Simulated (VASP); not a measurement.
Write the native input for VASP 6.6.1 that does the following.

| Item | Value |
| --- | --- |
| Task | single point |
| Functional | PBE |
| Potentials or basis | VASP PAW PBE potentials, release 64 (Se, Mo_sv) |
| Cutoff | 400 eV |
| k mesh | 12 × 12 × 1 |
| Occupations | gaussian, width 0.05 eV |
| Spin | no spin polarisation |
| Dipole correction | yes |
| Further INCAR settings | ALGO = Normal; EDIFF = 1e-06; NBANDS = 20; NELMDL = -8 |

The structure of MoSe2 lies in POSCAR:

```
MoSe2
1.0
    3.3222601880      0.0000000000      0.0000000000
   -1.6611300940      2.8771617210      0.0000000000
    0.0000000000      0.0000000000     26.6210062770
Se Mo
2 1
Direct
    0.3333333300      0.6666666600      0.4378216003
    0.3333333300      0.6666666600      0.5621783997
    0.6666666700      0.3333333400      0.5000000000
```

The input as run:

INCAR

```
PREC = Accurate
ENCUT = 400
EDIFF = 1E-6
ISMEAR = 0
SIGMA = 0.05
LREAL = F
LASPH = T
NELM = 120
ALGO = Normal
ISIF = 2
LWAVE = F
LCHARG = T
LDIPOL = T
IDIPOL = 3
DIPOL = 0.5 0.5 0.500
GGA = PE
LELF = T
LVHAR = T
LVACPOTAV = T
NBANDS = 20
GGA_COMPAT = F
NELMDL = -8
```

KPOINTS

```
regular mesh
0
Gamma
  12 12 1
```

Potentials or basis: VASP PAW PBE potentials, release 64 (Se, Mo_sv).

Command:

```sh
$ cat potpaw_PBE.64/Se/POTCAR potpaw_PBE.64/Mo_sv/POTCAR > POTCAR
$ mpirun -np 1 vasp_std > vasp.out
```

Results of the run:

```json
{
 "Largest force": "0.247 eV/Å",
 "Band gap on the k mesh": "1.43 eV"
}
```

Wall time 120 s on 1 thread of Intel Xeon 8481C, with other jobs on the host, peak memory 0.32 GiB.
